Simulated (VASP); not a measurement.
# AlGa3P4 (Amm2) in VASP: relaxation of cell and atoms with PBE

Aim: the relaxation of cell and atoms of AlGa3P4 with PBE.

Everything below comes from runs of VASP 6.6.1. Logs are shortened: lines on timing, memory, paths and dates and some standing lists are left out, and cuts for length are marked.

### Step 1. The cell of the first run

It takes space group Amm2 (No. 38, orthorhombic). The conventional cell has a = 3.672 Å, b = 7.345 Å, c = 10.387 Å, α = 90.00°, β = 90.00°, γ = 90.00°. Al (site symmetry mm2) has 4 P at 2.25 Å within 3.0 Å. Within 3.0 Å of Ga (site symmetry m) lie 4 P at 2.25 Å. Ga (site symmetry mm2) has 4 P at 2.25 Å within 3.0 Å. Within 3.0 Å of P (site symmetry mm2) lie 2 Al at 2.25 Å and 2 Ga at 2.25 Å. Within 3.0 Å of P (site symmetry m) lie 1 Al at 2.25 Å and 3 Ga at 2.25 Å. Within 3.0 Å of P (site symmetry mm2) lie 4 Ga at 2.25 Å.

### Step 2. Relaxation of cell and atoms, PBE

Contents of INCAR:

```
  PREC = Accurate
  ENCUT = 600
  EDIFF = 1E-6
  ISMEAR = -1
  SIGMA = 0.02
  LREAL = F
  LASPH = T
  NELM = 100
  ALGO = Normal
  ISIF = 3
  LWAVE = F
  LCHARG = F
  GGA = PE
  IBRION = 2
  NSW = 80
  EDIFFG = -0.005
```

Contents of KPOINTS:

```
Automatic mesh
0
Gamma
  6 4 4
```

Contents of POSCAR:

```
AlGa3P4
1.0
    3.6722750224      0.0000000000      0.0000000000
    0.0000000000      3.6722750224      5.1933811414
    0.0000000000     -3.6722750224      5.1933811414
Al Ga P
1 3 4
Direct
    0.0000000000      0.0000000000      0.0000000000
    0.5000000000      0.0000000000      0.5000000000
    0.5000000000      0.5000000000      0.0000000000
    0.0000000000      0.5000000000      0.5000000000
    0.5000000000      0.1250000000      0.1250000000
    0.0000000000      0.1250000000      0.6250000000
    0.0000000000      0.6250000000      0.1250000000
    0.5000000000      0.6250000000      0.6250000000
```

Potentials or basis: VASP PAW PBE potentials, release 64 (Al, Ga_d, P).

Command:

```sh
$ cat potpaw_PBE.64/Al/POTCAR potpaw_PBE.64/Ga_d/POTCAR potpaw_PBE.64/P/POTCAR > POTCAR
$ mpirun -np 1 vasp_std > vasp.out
```

OUTCAR:

```text
PREC = Accurate
   ENCUT = 600
   EDIFF = 1E-6
   ISMEAR = -1
   LREAL = F
   LASPH = T
   NELM = 100
   ISIF = 3
   GGA = PE
   IBRION = 2
   NSW = 80
   EDIFFG = -0.005

 ion  position               nearest neighbor table
   1  0.000  0.000  0.000-   5 2.25   6 2.25   7 2.25   5 2.25
   2  0.500  0.000  0.500-   5 2.25   6 2.25   8 2.25   6 2.25
   3  0.500  0.500  0.000-   5 2.25   7 2.25   8 2.25   7 2.25
   4  0.000  0.500  0.500-   6 2.25   7 2.25   8 2.25   8 2.25
   5  0.500  0.125  0.125-   1 2.25   2 2.25   3 2.25   1 2.25
   6  0.000  0.125  0.625-   1 2.25   2 2.25   4 2.25   2 2.25
   7  0.000  0.625  0.125-   1 2.25   3 2.25   4 2.25   3 2.25
   8  0.500  0.625  0.625-   2 2.25   3 2.25   4 2.25   4 2.25

  LATTYP: Found a base centered orthorhombic cell.
 ALAT       =     7.3445500448
 B/A-ratio  =     1.4142135624
 C/A-ratio  =     0.5000000000

  Lattice vectors:

 A1 = (   0.0000000000,   3.6722750224,  -5.1933811414)
 A2 = (   0.0000000000,   3.6722750224,   5.1933811414)
 A3 = (   3.6722750224,   0.0000000000,   0.0000000000)

Analysis of symmetry for initial positions (statically):
=====================================================================
 Subroutine PRICEL returns:
 Original cell was already a primitive cell.

 Routine SETGRP: Setting up the symmetry group for a
 base centered orthorhombic supercell.

 Subroutine GETGRP returns: Found  4 space group operations
 (whereof  4 operations were pure point group operations)
 out of a pool of  8 trial point group operations.

The static configuration has the point symmetry C_2v.

Analysis of symmetry for dynamics (positions and initial velocities):
=====================================================================
 Subroutine PRICEL returns:
 Original cell was already a primitive cell.

 Routine SETGRP: Setting up the symmetry group for a
 base centered orthorhombic supercell.

 Subroutine GETGRP returns: Found  4 space group operations
 (whereof  4 operations were pure point group operations)
 out of a pool of  8 trial point group operations.

The dynamic configuration has the point symmetry C_2v.

 Subroutine INISYM returns: Found  4 space group operations
 (whereof  4 operations are pure point group operations),
 and found     1 'primitive' translations

----------------------------------------------------------------------------------------

                                     Primitive cell

  volume of cell :     140.0718

  direct lattice vectors                    reciprocal lattice vectors
     3.672275022  0.000000000  0.000000000     0.272310759  0.000000000  0.000000000
     0.000000000  3.672275022  5.193381141     0.000000000  0.136155380  0.096276392
     0.000000000 -3.672275022  5.193381141     0.000000000 -0.136155380  0.096276392

  length of vectors
     3.672275022  6.360566918  6.360566918     0.272310759  0.166755603  0.166755603

  position of ions in fractional coordinates (direct lattice)
     0.000000000  0.000000000  0.000000000
     0.500000000  0.000000000  0.500000000
     0.500000000  0.500000000  0.000000000
     0.000000000  0.500000000  0.500000000
     0.500000000  0.125000000  0.125000000
     0.000000000  0.125000000  0.625000000
     0.000000000  0.625000000  0.125000000
     0.500000000  0.625000000  0.625000000

  ion indices of the primitive-cell ions
   primitive index   ion index
                 1           1
                 2           2
                 3           3
                 4           4
                 5           5
                 6           6
                 7           7
                 8           8

----------------------------------------------------------------------------------------

 KPOINTS: Automatic mesh

Automatic generation of k-mesh.
 Grid dimensions read from file:
 generate k-points for:    6    4    4

 Generating k-lattice:

  Cartesian coordinates                     Fractional coordinates (reciprocal lattice)
     0.045385127  0.000000000  0.000000000     0.166666667  0.000000000  0.000000000
     0.000000000  0.034038845  0.024069098     0.000000000  0.250000000  0.000000000
     0.000000000 -0.034038845  0.024069098     0.000000000  0.000000000  0.250000000

  Length of vectors
     0.045385127  0.041688901  0.041688901

  Shift w.r.t. Gamma in fractional coordinates (k-lattice)
     0.000000000  0.000000000  0.000000000

 Subroutine IBZKPT returns following result:
 ===========================================

 Found     28 irreducible k-points:

 Following reciprocal coordinates:
            Coordinates               Weight
  0.000000  0.000000  0.000000      1.000000
  0.166667  0.000000  0.000000      2.000000
  0.333333  0.000000  0.000000      2.000000
  0.500000  0.000000  0.000000      1.000000
  0.000000  0.250000  0.000000      4.000000
  0.166667  0.250000  0.000000      8.000000
[... 16 lines left out ...]
  0.333333 -0.250000  0.250000      4.000000
  0.500000 -0.250000  0.250000      2.000000
 [... further k-points ...]
   k-points           NKPTS =     28   k-points in BZ     NKDIM =     28   number of bands    NBANDS=     37
   number of dos      NEDOS =    301   number of ions     NIONS =      8
   total plane-waves  NPLWV =  87480
   dimension x,y,z NGX =    30 NGY =   54 NGZ =   54
   dimension x,y,z NGXF=    60 NGYF=  108 NGZF=  108
   ions per type =               1   3   4
   NGX,Y,Z   is equivalent  to a cutoff of  13.58, 14.11, 14.11 a.u.
   NGXF,Y,Z  is equivalent  to a cutoff of  27.16, 28.23, 28.23 a.u.
 SYSTEM =  unknown system
   PREC   = accura    normal or accurate (medium, high low for compatibility)
   ISTART =      0    job   : 0-new  1-cont  2-samecut
   ICHARG =      2    charge: 1-file 2-atom 10-const
   ISPIN  =      1    spin polarized calculation?
   LNONCOLLINEAR =      F non collinear calculations
   LSORBIT =      F    spin-orbit coupling
   LASPH  =      T    aspherical Exc in radial PAW
   ENCUT  =  600.0 eV  44.10 Ry    6.64 a.u.   7.33 12.70 12.70*2*pi/ulx,y,z
   NELM   =    100;   NELMIN=  2; NELMDL= -5     # of ELM steps
   EDIFF  = 0.1E-05   stopping-criterion for ELM
   LREAL  =      F    real-space projection
   EDIFFG = -.5E-02   stopping-criterion for IOM
   NSW    =     80    number of steps for IOM
   IBRION =      2    ionic relax: 0-MD 1-quasi-New 2-CG
   NFREE  =      1    steps in history (QN), initial steepest desc. (CG)
   ISIF   =      3    stress and relaxation
   ISYM   =      2    0-nonsym 1-usesym 2-fastsym
   POTIM  = 0.5000    time-step for ionic-motion
   TEBEG  =    0.0;   TEEND  =   0.0 temperature during run
   PSTRESS=    0.0 pullay stress
   NELECT =      62.0000    total number of electrons
   NUPDOWN=      -1.0000    fix difference up-down
   EMIN   =  10.00;   EMAX   =-10.00  energy-range for DOS
   EFERMI =   0.00;   METHOD = LEGACY
   ISMEAR =    -1;   SIGMA  =   0.02  broadening in eV -4-tet -1-fermi 0-gaus
   EFERMI_NEDOS =   21; number of points for ismear=-14 and -15
   IALGO  =     38    algorithm
   IMIX   =      4    mixing-type and parameters
     AMIX     =   0.40;   BMIX     =  1.00
     AMIX_MAG =   1.60;   BMIX_MAG =  1.00
  volume/ion in A,a.u.               =      17.51       118.16
  Fermi-wavevector in a.u.,A,eV,Ry     =   1.247638  2.357694 21.178830  1.556600
  Thomas-Fermi vector in A             =   2.381761
   LORBIT       =      0    0 simple, 1 ext, 2 COOP (PROOUT), +10 PAW based schemes
   GGA     = PE    functional components
   LHFCALC =     F    Hartree Fock is set to
   AEXX    =    0.0000 exact exchange contribution
   IVDW    =     0    specifies the selected vdW correction
   LEPSILON=     F    determine dielectric tensor
   LRPA    =     F    only Hartree local field effects (RPA)
 conjugate gradient relaxation of ions
 non-spin polarized calculation
  energy-cutoff  :      600.00
  volume of cell :      140.07
 maximum number of plane-waves:      4715
 NGX is ok and might be reduce to    30
   NGX = 15   NGY = 25   NGZ = 25

--------------------------------------- Ionic step        1  -------------------------------------------

 number of electron      61.9999993 magnetization

 Free energy of the ion-electron system (eV)
  ---------------------------------------------------
  ext. energy  EPLUGINS =         0.00000000
  ---------------------------------------------------
  free energy    TOTEN  =       -36.28975228 eV

  energy without entropy =      -36.28975228  energy(sigma->0) =      -36.28975228

 E-fermi :   6.6375     XC(G=0): -10.3338

 val. band max:        6.2130531465   @ k =   0.0000   0.0000   0.0000
 cond. band min:       7.4751695106   @ k =   0.5000   0.5000   0.5000
 fundamental gap:      1.2621163640
 Fermi energy:         6.6374869634

 k-point     1 :       0.0000    0.0000    0.0000
  band No.  band energies     occupation
      1      -8.7056      2.00000
      2      -8.6335      2.00000
      3      -8.6299      2.00000
      4      -8.5308      2.00000
      5      -8.5226      2.00000
      6      -8.5206      2.00000
[... 2039 lines left out ...]
  FREE ENERGIE OF THE ION-ELECTRON SYSTEM (eV)
  ---------------------------------------------------
  free  energy   TOTEN  =       -37.7289747996 eV

  energy  without entropy=      -37.7289747996  energy(sigma->0) =      -37.72897480

[... ionic steps 4 to 7 ...]

--------------------------------------- Ionic step        8  -------------------------------------------

 number of electron      61.9999983 magnetization

------------------------ aborting loop because EDIFF is reached ----------------------------------------

  FORCE on cell =-STRESS in cart. coord.  units (eV):
  Direction    XX          YY          ZZ          XY          YZ          ZX
  --------------------------------------------------------------------------------------
  -------------------------------------------------------------------------------------
  Total        0.0724957      0.0688325      0.0563036      0.0000000      0.0000000      0.0000000
  in kB        0.6956868      0.6605334      0.5403035      0.0000000      0.0000000      0.0000000
  external PRESSURE =       0.6321746 kB  Pullay stress =       0.0000000 kB
[... 69 lines left out ...]
  energy  without entropy=      -37.7295602995  energy(sigma->0) =      -37.72956030

--------------------------------------- Ionic step       10  -------------------------------------------

 number of electron      61.9999983 magnetization

 Free energy of the ion-electron system (eV)
  ---------------------------------------------------
  ext. energy  EPLUGINS =         0.00000000
  ---------------------------------------------------
  free energy    TOTEN  =       -37.72956723 eV

  energy without entropy =      -37.72956723  energy(sigma->0) =      -37.72956723

 E-fermi :   4.7493     XC(G=0):  -9.5471

 val. band max:        4.3451463300   @ k =   0.0000   0.0000   0.0000
 cond. band min:       5.8962399001   @ k =   0.5000   0.5000   0.5000
 fundamental gap:      1.5510935701
 Fermi energy:         4.7493283374

 k-point     1 :       0.0000    0.0000    0.0000
  band No.  band energies     occupation
      1     -10.1465      2.00000
      2     -10.1050      2.00000
      3     -10.0983      2.00000
      4     -10.0503      2.00000
      5     -10.0466      2.00000
      6     -10.0436      2.00000
[... 986 lines left out ...]
  FREE ENERGIE OF THE ION-ELECTRON SYSTEM (eV)
  ---------------------------------------------------
  free  energy   TOTEN  =       -37.7295672301 eV

  energy  without entropy=      -37.7295672301  energy(sigma->0) =      -37.72956723

 reached required accuracy - stopping structural energy minimisation
```

It took 11 min on 1 thread of Intel Xeon 6975P-C (Granite Rapids), shared host; peak memory 0.39 GiB.

What came out:

* Free energy: -37.7296 eV
* Relaxed volume: 20.87 Å³/atom
* Relaxed cell: a = 3.896 Å, b = 6.742 Å, c = 6.742 Å, α = 70.57°, β = 90.00°, γ = 90.00°
* Space group after relaxing (to 0.1 Å): Amm2 (No. 38)
* Energy gained by relaxing: 180.0 meV/atom
* Ionic steps: 10
* Pressure after relaxing: 0.0 GPa
* Largest force after relaxing: 0.004 eV/Å
* Band gap on the k mesh: 1.55 eV (least direct gap 1.62 eV)

Forces in eV/Å, atoms in the order of the input:
```
Al   0.000  0.000  0.003
Ga   0.000  0.003  0.001
Ga   0.000 -0.003  0.001
Ga   0.000  0.000 -0.003
P    0.000  0.000  0.003
P    0.000  0.001 -0.002
P    0.000 -0.001 -0.002
P    0.000  0.000 -0.001
```

Step by step:
```
step  energy change (eV)  largest force (eV/Å)  pressure (GPa)  volume (Å³)
   1              0.0000                0.0498           20.00       140.07
   2             -0.8633                0.1074           -7.38       189.21
   3             -1.4392                0.0738           -0.14       167.10
   4             -1.4390                0.0733            0.16       166.53
   5             -1.4395                0.0296            0.18       166.54
   6             -1.4396                0.0070            0.18       166.55
   7             -1.4398                0.0030           -0.08       167.14
   8             -1.4398                0.0045            0.06       166.96
   9             -1.4398                0.0026           -0.06       167.04
  10             -1.4398                0.0036           -0.01       167.00
```

Final structure:
```yaml
crystal:
  lattice:
    - [3.89633, 0.00000, 0.00000]
    - [0.00000, 3.89435, 5.50293]
    - [0.00000, -3.89435, 5.50293]
  atoms:
    - { symbol: Al, position: [0.00000, 0.00020, 0.00020] }
    - { symbol: Ga, position: [0.50000, 0.00018, 0.49984] }
    - { symbol: Ga, position: [0.50000, 0.49984, 0.00018] }
    - { symbol: Ga, position: [0.00000, 0.49990, 0.49990] }
    - { symbol: P, position: [0.50000, 0.12435, 0.12435] }
    - { symbol: P, position: [0.00000, 0.12471, 0.62585] }
    - { symbol: P, position: [0.00000, 0.62585, 0.12471] }
    - { symbol: P, position: [0.50000, 0.62498, 0.62498] }
```

Levels at points of the mesh, in eV from the valence-band top:
| k point | band 29 | band 30 | band 31 | band 32 | band 33 | band 34 |
| --- | --- | --- | --- | --- | --- | --- |
| (0.00, 0.00, 0.00) | -0.01 | -0.01 | 0.00 | 1.62 | 1.65 | 1.73 |
| (0.50, 0.00, 0.00) | -3.12 | -1.09 | -1.06 | 3.22 | 3.25 | 4.57 |
| (0.00, 0.50, 0.00) | -0.66 | -0.52 | -0.51 | 2.17 | 2.28 | 2.55 |
| (0.50, 0.50, 0.00) | -1.84 | -1.82 | -1.80 | 2.27 | 2.56 | 2.58 |
| (0.00, 0.50, 0.50) | -1.46 | -1.08 | -1.06 | 2.24 | 2.42 | 3.21 |
| (0.50, 0.50, 0.50) | -1.01 | -0.97 | -0.97 | 1.55 | 1.70 | 1.74 |

Caveat: the volume moved by over 15 % at a fixed basis, so the end points are rough.
